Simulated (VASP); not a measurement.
Set up this calculation in VASP 6.6.1, as the native input.

```yaml
Task: relaxation of cell and atoms
Functional: PBE
Potentials_or_basis: VASP PAW PBE potentials, release 64 (Mg, Re)
Cutoff: 600 eV
k_mesh: 7 × 7 × 4
Occupations: gaussian, width 0.2 eV
Spin: no spin polarisation
Dipole_correction: no
Further_INCAR_settings: ALGO = Normal; EDIFF = 1e-07; IBRION = 2; EDIFFG = -0.08; NSW = 36; ISIF = 3
```

The structure of MgRe lies in POSCAR:

```
MgRe
1.0
    3.1410491600      0.0000000000      0.0000000000
   -1.5705245800      2.7202283600      0.0000000000
    0.0000000000      0.0000000000      4.5059749500
Mg Re
1 1
Direct
    0.0000000000      0.0000000000      0.5000000000
    0.0000000000      0.0000000000      0.0000000000
```

The cell was generated, and may not be a known phase.

One way to write it, as run:

INCAR

```
SYSTEM = MgRe
PREC = Accurate
ENCUT = 600
EDIFF = 1E-7
ISMEAR = 0
SIGMA = 0.2
LREAL = .FALSE.
LASPH = .TRUE.
NELM = 120
ALGO = Normal
ISIF = 3
LWAVE = .FALSE.
LCHARG = .FALSE.
GGA = PE
IBRION = 2
NSW = 36
EDIFFG = -0.08
GGA_COMPAT = .FALSE.
NELMIN = 4
```

KPOINTS

```
regular mesh
0
G
  7 7 4
  0 0 0
```

Potentials or basis: VASP PAW PBE potentials, release 64 (Mg, Re).

Command:

```console
$ cat potpaw_PBE.64/Mg/POTCAR potpaw_PBE.64/Re/POTCAR > POTCAR
$ mpirun -np 1 vasp_std > vasp.out
```

It gave:

```json
{
  "Relaxed volume": "17.41 Å³/atom",
  "Relaxed cell": "a = 2.763 Å, b = 2.763 Å, c = 5.269 Å, α = 90.00°, β = 90.00°, γ = 120.00°",
  "Space group after relaxing (to 0.1 Å)": "P6/mmm (No. 191)",
  "Energy gained by relaxing": "1175.3 meV/atom",
  "Ionic steps": "8",
  "Pressure after relaxing": "0.1 GPa",
  "Band gap on the k mesh": "zero (an odd number of electrons rules out a gap without spin polarisation)"
}
```

Caveat: a cell axis changed by over 15 % at a fixed basis, so the end point is rough; spin-orbit coupling is left out, which moves the levels of the heavy elements.

It took 56 s on 1 thread of Intel Xeon 8481C (shared host), peak memory 0.18 GiB.
